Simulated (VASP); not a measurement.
# CuI (F-43m) in VASP: a series of runs

CuI is run at these levels: r2SCAN; tasks: single point.

Everything below comes from runs of VASP 6.6.1. Logs are shortened: lines on timing, memory, paths and dates and some standing lists are left out, and cuts for length are marked.

### 1 The cell of the first run

The structure is cubic, space group F-43m (No. 216). Conventional cell: a = 5.792 Å, b = 5.792 Å, c = 5.792 Å, α = 90.00°, β = 90.00°, γ = 90.00°. Within 3.3 Å of Cu (site symmetry -43m) lie 4 I at 2.51 Å. I (site symmetry -43m) has 4 Cu at 2.51 Å within 3.3 Å.

### 2 Single point, r2SCAN

Contents of POSCAR:

```
CuI
1.0
    2.8957560265      2.8957560265      0.0000000000
   -2.8957560265      2.8957560265      0.0000000000
    0.0000000000      2.8957560265      2.8957560265
Cu I
1 1
Direct
    0.7500000000      0.2500000000      0.5000000000
    0.0000000000      0.0000000000      0.0000000000
```

Contents of INCAR.step1:

```
SYSTEM = CuI
ALGO = Normal ; EDIFF = 1E-4
ENCUT = 520 ; GGA = PE
ISMEAR = 0 ; LASPH = .True.
LCHARG = .False. ; LREAL = .False.
LWAVE = .True. ; NBANDS = 16
NELM = 100 ; PREC = Accurate
SIGMA = 0.01
```

Contents of INCAR.step2:

```
SYSTEM = CuI
ALGO = Normal ; EDIFF = 1E-7
ENCUT = 520 ; ISIF = 2
ISMEAR = 0 ; ISTART = 1
LASPH = .True. ; LCHARG = .True.
LELF = .True. ; LMIXTAU = .True.
LREAL = .False. ; LVHAR = .True.
LWAVE = .False. ; METAGGA = R2SCAN
NBANDS = 16 ; NELM = 100
PREC = Accurate ; SIGMA = 0.01
```

Contents of KPOINTS:

```
k-points
0
Gamma
  6 6 6
  0 0 0
```

Potentials or basis: VASP PAW PBE potentials, release 64 (Cu, I).

On the command line:

```bash
$ cat potpaw_PBE.64/Cu/POTCAR potpaw_PBE.64/I/POTCAR > POTCAR
$ cp INCAR.step1 INCAR
$ mpirun -np 1 vasp_std > vasp.out
$ cp INCAR.step2 INCAR
$ mpirun -np 1 vasp_std > vasp.out
```

OUTCAR:

```text
SYSTEM = CuI
   EDIFF = 1E-7
   ENCUT = 520
   ISIF = 2
   ISMEAR = 0
   ISTART = 1
   LASPH = .True.
   LREAL = .False.
   METAGGA = R2SCAN
   NELM = 100
   PREC = Accurate

 ion  position               nearest neighbor table
   1  0.750  0.250  0.500-   2 2.51   2 2.51   2 2.51   2 2.51
   2  0.000  0.000  0.000-   1 2.51   1 2.51   1 2.51   1 2.51

  LATTYP: Found a face centered cubic cell.
 ALAT       =     5.7915120530

  Lattice vectors:

 A1 = (   0.0000000000,   2.8957560265,   2.8957560265)
 A2 = (   2.8957560265,   0.0000000000,   2.8957560265)
 A3 = (   2.8957560265,   2.8957560265,   0.0000000000)

Analysis of symmetry for initial positions (statically):
=====================================================================
 Subroutine PRICEL returns:
 Original cell was already a primitive cell.

 Routine SETGRP: Setting up the symmetry group for a
 face centered cubic supercell.

 Subroutine GETGRP returns: Found 24 space group operations
 (whereof 24 operations were pure point group operations)
 out of a pool of 48 trial point group operations.

The static configuration has the point symmetry T_d .

Analysis of symmetry for dynamics (positions and initial velocities):
=====================================================================
 Subroutine PRICEL returns:
 Original cell was already a primitive cell.

 Routine SETGRP: Setting up the symmetry group for a
 face centered cubic supercell.

 Subroutine GETGRP returns: Found 24 space group operations
 (whereof 24 operations were pure point group operations)
 out of a pool of 48 trial point group operations.

The dynamic configuration has the point symmetry T_d .

 Subroutine INISYM returns: Found 24 space group operations
 (whereof 24 operations are pure point group operations),
 and found     1 'primitive' translations

----------------------------------------------------------------------------------------

                                     Primitive cell

  volume of cell :      48.5642

  direct lattice vectors                    reciprocal lattice vectors
     2.895756026  2.895756026  0.000000000     0.172666480  0.172666480 -0.172666480
    -2.895756026  2.895756026  0.000000000    -0.172666480  0.172666480 -0.172666480
     0.000000000  2.895756026  2.895756026     0.000000000  0.000000000  0.345332960

  length of vectors
     4.095217446  4.095217446  4.095217446     0.299067116  0.299067116  0.345332960

  position of ions in fractional coordinates (direct lattice)
     0.750000000  0.250000000  0.500000000
     0.000000000  0.000000000  0.000000000

  ion indices of the primitive-cell ions
   primitive index   ion index
                 1           1
                 2           2

----------------------------------------------------------------------------------------

 KPOINTS: k-points

Automatic generation of k-mesh.
 Grid dimensions read from file:
 generate k-points for:    6    6    6

 Generating k-lattice:

  Cartesian coordinates                     Fractional coordinates (reciprocal lattice)
     0.028777747  0.028777747 -0.028777747     0.166666667  0.000000000  0.000000000
    -0.028777747  0.028777747 -0.028777747     0.000000000  0.166666667  0.000000000
     0.000000000  0.000000000  0.057555493     0.000000000  0.000000000  0.166666667

  Length of vectors
     0.049844519  0.049844519  0.057555493

  Shift w.r.t. Gamma in fractional coordinates (k-lattice)
     0.000000000  0.000000000  0.000000000

 Subroutine IBZKPT returns following result:
 ===========================================

 Found     16 irreducible k-points:

 Following reciprocal coordinates:
            Coordinates               Weight
  0.000000  0.000000  0.000000      1.000000
  0.166667  0.000000  0.000000      8.000000
  0.333333  0.000000  0.000000      8.000000
  0.500000  0.000000  0.000000      4.000000
  0.166667  0.166667  0.000000     12.000000
  0.333333  0.166667  0.000000     24.000000
[... 8 lines left out ...]
  0.500000  0.333333  0.166667     24.000000
  0.500000  0.500000  0.166667     12.000000
   k-points           NKPTS =     16   k-points in BZ     NKDIM =     16   number of bands    NBANDS=     16
   number of dos      NEDOS =    301   number of ions     NIONS =      2
   total plane-waves  NPLWV =  27000
   dimension x,y,z NGX =    30 NGY =   30 NGZ =   30
   dimension x,y,z NGXF=    60 NGYF=   60 NGZF=   60
   ions per type =               1   1
   NGX,Y,Z   is equivalent  to a cutoff of  12.18, 12.18, 12.18 a.u.
   NGXF,Y,Z  is equivalent  to a cutoff of  24.36, 24.36, 24.36 a.u.
 SYSTEM =  CuI
   PREC   = accura    normal or accurate (medium, high low for compatibility)
   ISTART =      1    job   : 0-new  1-cont  2-samecut
   ICHARG =      0    charge: 1-file 2-atom 10-const
   ISPIN  =      1    spin polarized calculation?
   LNONCOLLINEAR =      F non collinear calculations
   LSORBIT =      F    spin-orbit coupling
   LASPH  =      T    aspherical Exc in radial PAW
   ENCUT  =  520.0 eV  38.22 Ry    6.18 a.u.   7.61  7.61  7.61*2*pi/ulx,y,z
   NELM   =    100;   NELMIN=  2; NELMDL=  0     # of ELM steps
   EDIFF  = 0.1E-06   stopping-criterion for ELM
   LREAL  =      F    real-space projection
   EDIFFG = 0.1E-05   stopping-criterion for IOM
   NSW    =      0    number of steps for IOM
   IBRION =     -1    ionic relax: 0-MD 1-quasi-New 2-CG
   NFREE  =      0    steps in history (QN), initial steepest desc. (CG)
   ISIF   =      2    stress and relaxation
   ISYM   =      2    0-nonsym 1-usesym 2-fastsym
   POTIM  = 0.5000    time-step for ionic-motion
   TEBEG  =    0.0;   TEEND  =   0.0 temperature during run
   PSTRESS=    0.0 pullay stress
   NELECT =      18.0000    total number of electrons
   NUPDOWN=      -1.0000    fix difference up-down
   EMIN   =  10.00;   EMAX   =-10.00  energy-range for DOS
   EFERMI =   0.00;   METHOD = LEGACY
   ISMEAR =     0;   SIGMA  =   0.01  broadening in eV -4-tet -1-fermi 0-gaus
   EFERMI_NEDOS =   21; number of points for ismear=-14 and -15
   IALGO  =     38    algorithm
   IMIX   =      4    mixing-type and parameters
     AMIX     =   0.40;   BMIX     =  1.00
     AMIX_MAG =   1.60;   BMIX_MAG =  1.00
  volume/ion in A,a.u.               =      24.28       163.86
  Fermi-wavevector in a.u.,A,eV,Ry     =   1.175963  2.222248 18.815350  1.382889
  Thomas-Fermi vector in A             =   2.312335
   LORBIT       =      0    0 simple, 1 ext, 2 COOP (PROOUT), +10 PAW based schemes
   METAGGA = R2SCAN    functional components
   LHFCALC =     F    Hartree Fock is set to
   AEXX    =    0.0000 exact exchange contribution
   IVDW    =     0    specifies the selected vdW correction
   LEPSILON=     F    determine dielectric tensor
   LRPA    =     F    only Hartree local field effects (RPA)
 non-spin polarized calculation
 Gauss-broadening in eV      SIGMA  =   0.01
  energy-cutoff  :      520.00
  volume of cell :       48.56
 maximum number of plane-waves:      1316
   NGX = 15   NGY = 15   NGZ = 15

 number of electron      17.9999988 magnetization

 Free energy of the ion-electron system (eV)
  ---------------------------------------------------
  ext. energy  EPLUGINS =         0.00000000
  ---------------------------------------------------
  free energy    TOTEN  =       -35.67561818 eV

  energy without entropy =      -35.67561818  energy(sigma->0) =      -35.67561818

 E-fermi :   5.9566     XC(G=0): -10.1440

 val. band max:        5.8723632570   @ k =   0.0000   0.0000   0.0000
 cond. band min:       7.9345675818   @ k =   0.0000   0.0000   0.0000
 fundamental gap:      2.0622043248
 Fermi energy:         5.9565747633

 k-point     1 :       0.0000    0.0000    0.0000
  band No.  band energies     occupation
      1      -9.4864      2.00000
      2       1.3680      2.00000
      3       1.3681      2.00000
      4       1.3682      2.00000
      5       3.3772      2.00000
      6       3.3773      2.00000
[... 8 lines left out ...]
     15      16.1211      0.00000
     16      16.1211      0.00000

 k-point     2 :       0.1667    0.0000    0.0000
  band No.  band energies     occupation
      1      -9.3070      2.00000
      2       0.8449      2.00000
      3       1.3872      2.00000
      4       1.3872      2.00000
      5       3.3644      2.00000
      6       3.3645      2.00000
[... 8 lines left out ...]
     15      15.0996      0.00000
     16      15.6372      0.00000

 k-point     3 :       0.3333    0.0000    0.0000
  band No.  band energies     occupation
      1      -8.9016      2.00000
      2      -0.2762      2.00000
      3       1.4159      2.00000
      4       1.4160      2.00000
      5       3.3771      2.00000
      6       3.3772      2.00000
[... 8 lines left out ...]
     15      15.7330      0.00000
     16      15.7330      0.00000

 k-point     4 :       0.5000    0.0000    0.0000
  band No.  band energies     occupation
      1      -8.6676      2.00000
      2      -0.8604      2.00000
      3       1.4247      2.00000
      4       1.4248      2.00000
      5       3.4114      2.00000
      6       3.4115      2.00000
[... 8 lines left out ...]
     15      17.6773      0.00000
     16      17.6773      0.00000
[... 172 lines left out ...]
 k-point    14 :       0.3333    0.3333    0.1667
  band No.  band energies     occupation
      1      -8.6162      2.00000
      2      -0.2747      2.00000
      3       0.8406      2.00000
      4       1.3647      2.00000
      5       3.2900      2.00000
      6       3.3944      2.00000
[... 8 lines left out ...]
     15      17.9525      0.00000
     16      19.1852      0.00000

 k-point    15 :       0.5000    0.3333    0.1667
  band No.  band energies     occupation
      1      -8.4540      2.00000
      2      -0.3335      2.00000
      3       0.4765      2.00000
      4       1.3265      2.00000
      5       3.2392      2.00000
      6       3.3710      2.00000
[... 8 lines left out ...]
     15      18.1665      0.00000
     16      18.8713      0.00000

 k-point    16 :       0.5000    0.5000    0.1667
  band No.  band energies     occupation
      1      -8.3785      2.00000
      2      -0.4550      2.00000
      3       0.6583      2.00000
      4       1.2300      2.00000
      5       3.2727      2.00000
      6       3.3163      2.00000
[... 8 lines left out ...]
     15      18.5123      0.00000
     16      19.2610      0.00000

------------------------ aborting loop because EDIFF is reached ----------------------------------------

  FORCE on cell =-STRESS in cart. coord.  units (eV):
  Direction    XX          YY          ZZ          XY          YZ          ZX
  --------------------------------------------------------------------------------------
  -------------------------------------------------------------------------------------
  Total        2.0992365      2.0992365      2.0992365      0.0000000     -0.0000000      0.0000000
  in kB       69.2557839     69.2557839     69.2557839      0.0000000     -0.0000000      0.0000000
  external PRESSURE =      69.2557839 kB  Pullay stress =       0.0000000 kB

 VOLUME and BASIS-vectors are now :
 -----------------------------------------------------------------------------
  energy-cutoff  :      520.00
  volume of cell :       48.56
      direct lattice vectors                 reciprocal lattice vectors
     2.895756026  2.895756026  0.000000000     0.172666480  0.172666480 -0.172666480
    -2.895756026  2.895756026  0.000000000    -0.172666480  0.172666480 -0.172666480
     0.000000000  2.895756026  2.895756026     0.000000000  0.000000000  0.345332960

 POSITION                                       TOTAL-FORCE (eV/Angst)
 -----------------------------------------------------------------------------------
      1.44788      4.34363      1.44788         0.000000     -0.000000      0.000000
      0.00000      0.00000      0.00000        -0.000000      0.000000      0.000000
 -----------------------------------------------------------------------------------
    total drift:                                0.000030      0.000000     -0.000000

  FREE ENERGIE OF THE ION-ELECTRON SYSTEM (eV)
  ---------------------------------------------------
  free  energy   TOTEN  =       -35.6756181822 eV

  energy  without entropy=      -35.6756181822  energy(sigma->0) =      -35.67561818
```

Run time: 31 s. Hardware: 1 thread of Intel Xeon 8481C, shared host; peak memory 0.18 GiB.

Results:

```yaml
Free_energy: -35.6756 eV
Pressure: 6.9 GPa
Band_gap_on_the_k_mesh: 2.06 eV
```

Caveat: the cell stands under pressure; the PAW data sets were made with another functional, which shifts forces and pressure a little; spin-orbit coupling is left out, which moves the levels of the heavy elements.

### 3 Single point, r2SCAN

This run uses another cell than the first one, of 23.44 Å³/atom.

Contents of POSCAR:

```
CuI
1.0
    2.8618203352      2.8618203352      0.0000000000
   -2.8618203352      2.8618203352      0.0000000000
    0.0000000000      2.8618203352      2.8618203352
Cu I
1 1
Direct
    0.7500000000      0.2500000000      0.5000000000
    0.0000000000      0.0000000000      0.0000000000
```

Contents of INCAR.step1:

```
ALGO     = Normal         # electronic algorithm
EDIFF    = 1E-4           # SCF threshold, eV
ENCUT    = 520            # plane-wave cutoff, eV
GGA      = PE             # functional
ISMEAR   = 0              # smearing method
LASPH    = True           # aspherical terms in the spheres
LCHARG   = False          # write CHGCAR
LREAL    = False          # projectors in reciprocal space
LWAVE    = True           # write WAVECAR
NBANDS   = 16             # bands
NELM     = 80             # most SCF steps
PREC     = Accurate       # precision mode
SIGMA    = 0.01           # smearing width, eV
```

Contents of INCAR.step2:

```
ALGO     = Normal         # electronic algorithm
EDIFF    = 1E-7           # SCF threshold, eV
ENCUT    = 520            # plane-wave cutoff, eV
ISIF     = 2              # what is computed and relaxed
ISMEAR   = 0              # smearing method
ISTART   = 1            
LASPH    = True           # aspherical terms in the spheres
LCHARG   = False          # write CHGCAR
LMIXTAU  = True         
LREAL    = False          # projectors in reciprocal space
LWAVE    = False          # write WAVECAR
METAGGA  = R2SCAN         # meta-GGA
NBANDS   = 16             # bands
NELM     = 80             # most SCF steps
PREC     = Accurate       # precision mode
SIGMA    = 0.01           # smearing width, eV
```

Contents of KPOINTS:

```
k-points
0
Gamma
  6 6 6
```

Potentials or basis: VASP PAW PBE potentials, release 64 (Cu, I).

On the command line:

```bash
$ cat potpaw_PBE.64/Cu/POTCAR potpaw_PBE.64/I/POTCAR > POTCAR
$ cp INCAR.step1 INCAR
$ mpirun -np 1 vasp_std > vasp.out
$ cp INCAR.step2 INCAR
$ mpirun -np 1 vasp_std > vasp.out
```

It took 43 s on 1 thread of Intel Xeon 8481C, shared host; peak memory 0.17 GiB.

It converged, with:

```
Free energy            : -35.5870 eV
Pressure               : 9.9 GPa
Band gap on the k mesh : 2.19 eV
```

Levels at points of the mesh, in eV from the valence-band top:
```csv
k point,band 6,band 7,band 8,band 9,band 10,band 11,band 12,band 13
"(0.00, 0.00, 0.00)",-2.70,0.00,0.00,0.00,2.19,4.99,4.99,4.99
"(0.50, 0.00, 0.00)",-2.66,-2.60,-1.04,-1.04,2.69,5.58,5.58,7.90
"(0.50, 0.50, 0.00)",-2.58,-2.57,-2.23,-2.23,2.57,3.00,11.24,11.35
```

Caveat: the cell stands under pressure; the PAW data sets were made with another functional, which shifts forces and pressure a little; spin-orbit coupling is left out, which moves the levels of the heavy elements. A k mesh can miss the band edges.
